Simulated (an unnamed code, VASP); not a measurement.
**Pt: VASP beside the unnamed code**

File INCAR:

```
SYSTEM = Pt
ALGO = Normal
EDIFF = 1E-7
ENCUT = 520
GGA = PE
ISIF = 2
ISMEAR = -1
LASPH = .TRUE.
LCHARG = .FALSE.
LREAL = .FALSE.
LWAVE = .FALSE.
NBANDS = 17
NELM = 100
PREC = Accurate
SIGMA = 0.05
```

The input KPOINTS:

```
k-points
0
G
  15 15 8
  0 0 0
```

POSCAR

```
Pt
1.0
    2.6758931777      0.0000000000      0.0000000000
   -1.3379465889      2.3173914697      0.0000000000
    0.0000000000      0.0000000000      4.5748691432
Pt
2
Direct
    0.3333333333      0.6666666667      0.2500000000
    0.6666666667      0.3333333333      0.7500000000
```

Input for the unnamed code:

```yaml
crystal:
  lattice:
    - [2.6758931777, 0.0, 0.0]
    - [-1.3379465889, 2.3173914697, 0.0]
    - [0.0, 0.0, 4.5748691432]
  atoms:
    - { symbol: Pt, position: [0.3333333333, 0.6666666667, 0.25] }
    - { symbol: Pt, position: [0.6666666667, 0.3333333333, 0.75] }
kpoints:
  mp_grid: { grid: [15, 15, 8] }
scf:
  occupations: { method: fermi_dirac, width: 0.05 }
hamiltonian:
  xc: pbe
  pseudopotentials: { kind: paw }
output:
  forces: true
  stress: true
  eigenvalues: true
  populations: true
```

Change from the starting cell: volume scaled by 0.9, PAW files.

Alike in both runs: task single point; functional PBE; k mesh 15 × 15 × 8; occupations fermi-dirac, width 0.05 eV; no spin polarisation.

|  | VASP | unnamed code |
| --- | --- | --- |
| version | VASP 6.6.1 | unnamed code |
| potentials or method | VASP PAW PBE potentials, release 64 (Pt) | PAW with the unnamed code's default frozen-core files, scalar-relativistic |
| plane-wave cutoff (eV) | 520 | 420 |
| valence electrons in the cell | 20 | 36 |

```csv
,VASP,unnamed code,unnamed code less VASP
pressure (GPa),33.2,33.8,+0.57
```

Both programs put the cell under a high pressure, so it lies far from rest at this level. VASP's potentials hold 20 valence electrons a cell and the unnamed code's 36, so a difference there can come from the potentials and not from the codes.

Spin-orbit coupling is off throughout.

Run times:

- unnamed code: 2.9 s of wall time on 1 thread of an AMD EPYC 7R43 (Zen 3), started by `dft run input.yaml --threads 1 --pin off --max-ram 2048MiB --backend cpu --events-out ev --progress --plain --runs-dir out`.

Each time is that of a single run on a shared host, so it is rough. A time includes anything else that the run computed. The unnamed code was a development build.
